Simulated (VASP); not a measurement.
Cl: relaxation of shape and atoms at fixed volume with PBE

Crystal: Cl.

```
Cl
1.0
     3.47192    0.00000    0.00000
    -1.73596    3.00677    0.00000
     0.00000    0.00000    3.73359
Cl
2
Cartesian
  0.0000 2.0045 0.9334
  1.7360 1.0023 2.8002
```

```json
{"Program": "VASP 6.6.1", "Task": "relaxation of shape and atoms at fixed volume", "Functional": "PBE", "Potentials or basis": "VASP PAW PBE potentials, release 64 (Cl)", "Cutoff": "500 eV", "k mesh": "14 × 14 × 8", "Occupations": "fermi-dirac, width 0.08 eV", "Spin": "no spin polarisation", "Dipole correction": "no", "Further INCAR settings": "ALGO = Normal; EDIFF = 1e-07; IBRION = 2; EDIFFG = -0.005; NSW = 50; ISIF = 4"}
```

```yaml
Energy_gained_by_relaxing: 15.0 meV/atom
Ionic_steps: 4
Pressure_after_relaxing: 6.0 GPa
Band_gap_on_the_k_mesh: zero (bands 7 and 8 overlap by 2.05 eV)
```

Step by step:
| step | energy change (eV) | largest force (eV/Å) | pressure (GPa) | volume (Å³) |
| --- | --- | --- | --- | --- |
| 1 | 0.0000 | 0.0000 | 7.71 | 38.98 |
| 2 | -0.0163 | 0.0000 | 7.11 | 38.98 |
| 3 | -0.0293 | 0.0000 | 5.82 | 38.98 |
| 4 | -0.0300 | 0.0000 | 6.05 | 38.98 |

Final structure:
```cif
data_structure
_symmetry_space_group_name_H-M 'P 1'
_symmetry_Int_Tables_number 1
_cell_length_a 3.3841
_cell_length_b 3.3841
_cell_length_c 3.9299
_cell_angle_alpha 90.000
_cell_angle_beta 90.000
_cell_angle_gamma 120.000
_cell_volume 38.98
loop_
_atom_site_label
_atom_site_type_symbol
_atom_site_fract_x
_atom_site_fract_y
_atom_site_fract_z
_atom_site_occupancy
Cl1 Cl 0.33333 0.66667 0.25000 1
Cl2 Cl 0.66667 0.33333 0.75000 1
```

Levels at points of the mesh, in eV from the Fermi level:
| k point | band 5 | band 6 | band 7 | band 8 | band 9 | band 10 |
| --- | --- | --- | --- | --- | --- | --- |
| (0.00, 0.00, 0.00) | -2.10 | -0.11 | -0.11 | 1.22 | 7.17 | 9.23 |
| (0.50, 0.00, 0.00) | -3.23 | -2.01 | -1.42 | 0.32 | 7.00 | 11.09 |
| (0.00, 0.00, 0.50) | -1.11 | -1.11 | -1.11 | -1.11 | 10.37 | 10.37 |
| (0.50, 0.00, 0.50) | -1.80 | -1.80 | 0.08 | 0.08 | 9.52 | 9.52 |

Run time: 70 s on 1 thread of Intel Xeon 8481C (shared host), peak memory 0.17 GiB.
